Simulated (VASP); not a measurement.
A run of VASP 6.6.1 is set up as follows.

INCAR

```
PREC = Accurate ; ENCUT = 400
EDIFF = 1E-6 ; ISMEAR = 0
SIGMA = 0.04 ; LREAL = F
LASPH = T ; NELM = 120
ALGO = Normal ; ISIF = 2
LWAVE = F ; LCHARG = F
LDIPOL = T ; IDIPOL = 3
DIPOL = 0.5 0.5 0.403 ; GGA = PE
NBANDS = 18 ; GGA_COMPAT = F
NELMDL = -8
```

KPOINTS

```
Automatic mesh
0
Gamma
  12 12 1
```

The input POSCAR:

```
HfS2
1.0
    3.5953302845      0.0000000000      0.0000000000
   -1.7976651423      3.1136473614      0.0000000000
    0.0000000000      0.0000000000     22.4800000000
S Hf
2 1
Direct
    0.3333333333      0.6666666667      0.3374443132
    0.6666666667      0.3333333333      0.4679779767
    0.0000000000      0.0000000000      0.4025442473
```

Potentials or basis: VASP PAW PBE potentials, release 64 (S, Hf_pv).

The run is started by

```bash
$ cat potpaw_PBE.64/S/POTCAR potpaw_PBE.64/Hf_pv/POTCAR > POTCAR
$ mpirun -np 1 vasp_std > vasp.out
```

Task: Predict the largest force.

Result: 0.068 eV/Å.

Task: Predict the band gap on the k mesh.

Result: 1.14 eV, indirect (least direct gap 2.07 eV).

Forces on the atoms (eV/Å):
```
S    0.000  0.000 -0.026
S    0.000  0.000 -0.043
Hf   0.000  0.000  0.068
```

Caveat: spin-orbit coupling is left out, which moves the levels of the heavy elements.

Cost: the PBE single point behind this (3 atoms in its input) took 2.4 min (wall time) on one MPI rank of Intel Xeon 8259CL. The host was shared, so the time is rough.
